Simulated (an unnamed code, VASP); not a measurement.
Si4O7 in VASP and in the unnamed code

Contents of INCAR:

```
SYSTEM = Si4O7
PREC     = Accurate       ! precision mode
ENCUT    = 520            ! plane-wave cutoff, eV
EDIFF    = 1E-6           ! SCF threshold, eV
ISMEAR   = 0              ! smearing method
SIGMA    = 0.05           ! smearing width, eV
LREAL    = .FALSE.        ! projectors in reciprocal space
LASPH    = .TRUE.         ! aspherical terms in the spheres
NELM     = 120            ! most SCF steps
ALGO     = Normal         ! electronic algorithm
ISIF     = 2              ! what is computed and relaxed
LWAVE    = .FALSE.        ! write WAVECAR
LCHARG   = .FALSE.        ! write CHGCAR
GGA      = PS             ! functional
NBANDS   = 40             ! bands
GGA_COMPAT= .FALSE.
```

The input KPOINTS:

```
Automatic mesh
0
G
  4 4 4
  0 0 0
```

Contents of POSCAR:

```
Si4O7
1.0
    5.0280710683      0.0000000000      0.0000000000
    0.0000000000      5.0280710683      0.0000000000
    0.0000000000      0.0000000000      7.0088699743
Si O
4 7
Direct
    0.2980688188      0.2980688188      0.0000000000
    0.2019311812      0.7980688188      0.2500000000
    0.7019311812      0.7019311812      0.5000000000
    0.7980688188      0.2019311812      0.7500000000
    0.3980464015      0.7395636083      0.4283767439
    0.7604363917      0.8980464015      0.6783767439
    0.6019535985      0.2604363917      0.9283767439
    0.7395636083      0.3980464015      0.5716232561
    0.8980464015      0.7604363917      0.3216232561
    0.2440471457      0.3648329434      0.1554457697
    0.1019535985      0.2395636083      0.8216232561
```

Input for the unnamed code:

```yaml
crystal:
  lattice:
    - [5.0280710683, 0.0, 0.0]
    - [0.0, 5.0280710683, 0.0]
    - [0.0, 0.0, 7.0088699743]
  atoms:
    - { symbol: Si, position: [0.2980688188, 0.2980688188, 0.0] }
    - { symbol: Si, position: [0.2019311812, 0.7980688188, 0.25] }
    - { symbol: Si, position: [0.7019311812, 0.7019311812, 0.5] }
    - { symbol: Si, position: [0.7980688188, 0.2019311812, 0.75] }
    - { symbol: O, position: [0.3980464015, 0.7395636083, 0.4283767439] }
    - { symbol: O, position: [0.7604363917, 0.8980464015, 0.6783767439] }
    - { symbol: O, position: [0.6019535985, 0.2604363917, 0.9283767439] }
    - { symbol: O, position: [0.7395636083, 0.3980464015, 0.5716232561] }
    - { symbol: O, position: [0.8980464015, 0.7604363917, 0.3216232561] }
    - { symbol: O, position: [0.2440471457, 0.3648329434, 0.1554457697] }
    - { symbol: O, position: [0.1019535985, 0.2395636083, 0.8216232561] }
basis:
  ecutwfc: 420
kpoints:
  mp_grid: { grid: [4, 4, 4] }
hamiltonian:
  xc: pbesol
  pseudopotentials: { kind: paw, paw: { folder: soft_1 } }
scf:
  occupations: { method: gaussian, width: 0.05 }
output:
  forces: true
  stress: true
  eigenvalues: true
  write_density: true
  write_potential: true
  elf: true
  volumetric_format: npy
```

Change from the starting cell: O vacancy; atom 10 moved 0.500 of the way to it and +0.225 Å across, host rigid.

Alike in both runs: task single point; functional PBEsol; k mesh 4 × 4 × 4; occupations gaussian, width 0.05 eV; no spin polarisation.

|  | VASP | unnamed code |
| --- | --- | --- |
| version | VASP 6.6.1 | unnamed code |
| potentials or method | VASP PAW PBE potentials, release 64 (Si, O) | scalar-relativistic, plane waves, PAW |
| plane-wave cutoff (eV) | 520 | 420 |
| valence electrons in the cell | 58 | 58 |

The unnamed code gave:

```
gap on the k mesh at the Fermi level (eV)                     : 2.76
least direct gap on the mesh (eV)                             : 2.81
pressure (GPa)                                                : 19.6
traceless stress, the component that is largest in VASP (GPa) : 30.59
rms of the force components (eV/Å)                            : 13.228
```

Estimate VASP's values.

gap on the k mesh at the Fermi level (eV): 2.74; least direct gap on the mesh (eV): 2.79; pressure (GPa): 18.8; traceless stress, the component that is largest in VASP (GPa): 28.95; rms of the force components (eV/Å): 12.503.

VASP's potentials were made for PBE, not for PBEsol, and the unnamed code warns of the same on its side. Atom by atom the forces differ by 0.729 eV/Å (rms over components). With one functional, cell and mesh, what is left measures potentials, basis and numerics.

Time and hardware:

- unnamed code: 12 s of wall time on 4 threads of an Arm Neoverse V1, started by `dft run input.yaml --threads 4 --pin off --max-ram 8192MiB --backend cpu --events-out ev --progress --plain --runs-dir out`.

Each run was timed once on a host shared with other jobs, which can slow it. A time includes anything else that the run computed. The unnamed code was a development build. These times show the scale of the cost.
